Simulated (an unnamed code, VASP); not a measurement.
## Ru: VASP beside the unnamed code

Contents of POSCAR:

```
Ru
1.0
    2.6974396414      0.0000000000      0.0000000000
   -1.3487198207      2.3360512546      0.0000000000
    0.0000000000      0.0000000000      4.3698522191
Ru
2
Direct
    0.2333333333      0.6166666667      0.1750000000
    0.7666666667      0.3833333333      0.8250000000
```

The input INCAR.step1:

```
PREC = Accurate
ENCUT = 440
ISMEAR = -1
SIGMA = 0.05
LREAL = F
LASPH = T
NELM = 120
NBANDS = 21
GGA = PE
ALGO = Normal
EDIFF = 1E-5
LWAVE = T
LCHARG = F
GGA_COMPAT = F
```

INCAR.step2

```
PREC = Accurate
ENCUT = 440
EDIFF = 1E-8
ISMEAR = -1
SIGMA = 0.05
LREAL = F
LASPH = T
NELM = 120
ALGO = Normal
ISIF = 2
LWAVE = F
LCHARG = F
METAGGA = R2SCAN
LMIXTAU = T
LEFG = T
NBANDS = 21
ISTART = 1
GGA_COMPAT = F
```

The input KPOINTS:

```
Automatic mesh
0
Gamma
  13 13 7
```

Input for the unnamed code:

```yaml
crystal:
  lattice:
    - [2.6974396414, 0.0, 0.0]
    - [-1.3487198207, 2.3360512546, 0.0]
    - [0.0, 0.0, 4.3698522191]
  atoms:
    - { symbol: Ru, position: [0.2333333333, 0.6166666667, 0.175] }
    - { symbol: Ru, position: [0.7666666667, 0.3833333333, 0.825] }
kpoints:
  mp_grid: { grid: [13, 13, 7] }
scf:
  occupations: { method: fermi_dirac, width: 0.05 }
hamiltonian:
  xc: r2scan
  pseudopotentials: { kind: all_electron, datasets: crystal }
output:
  forces: true
  stress: true
  eigenvalues: true
  efg: { contact_densities: true }
```

Change from the starting cell: shortest bond scaled by 0.7, crystal datasets.

Alike in both runs: task electric field gradients; functional r2SCAN; k mesh 13 × 13 × 7; occupations fermi-dirac, width 0.05 eV; no spin polarisation.

|  | VASP | unnamed code |
| --- | --- | --- |
| version | VASP 6.6.1 | unnamed code |
| potentials or method | VASP PAW PBE potentials, release 64 (Ru_pv), cutoff 440 eV | all-electron PAW with datasets made for the crystal, scalar-relativistic |

VASP gave:

| Item | Value |
| --- | --- |
| pressure (GPa) | 106.6 |
| traceless stress, the component that is largest in VASP (GPa) | 65.92 |
| rms of the force components (eV/Å) | 12.145 |
| size of Vzz on the site where it differs most (V/Å²) | 181.7 |

What did the unnamed code give for the same quantities?

Pressure (GPa): 99.3; traceless stress, the component that is largest in VASP (GPa): 58.64; rms of the force components (eV/Å): 11.144; size of Vzz on the site where it differs most (V/Å²): 231.4.

VASP's potentials were made for PBE, not for r2SCAN. Atom by atom the forces differ by 1.013 eV/Å (rms over components). Both programs put the cell under a high pressure, so it lies far from rest at this level. The unnamed code ran all-electron here, and VASP with PAW potentials.

Noted on VASP's run: the cell as given lies far from equilibrium.

Cost of the runs:

- unnamed code: 125 s of wall time on 1 thread of an Intel Xeon Platinum 8488C (Sapphire Rapids), started by `dft run input.yaml --threads 1 --pin off --max-ram 2048MiB --backend cpu --events-out ev --progress --plain --runs-dir out`.

Each time is that of a single run on a host shared with other jobs, which can slow it. A time includes anything else that the run computed. The unnamed code was a development build. These times show the scale of the cost.
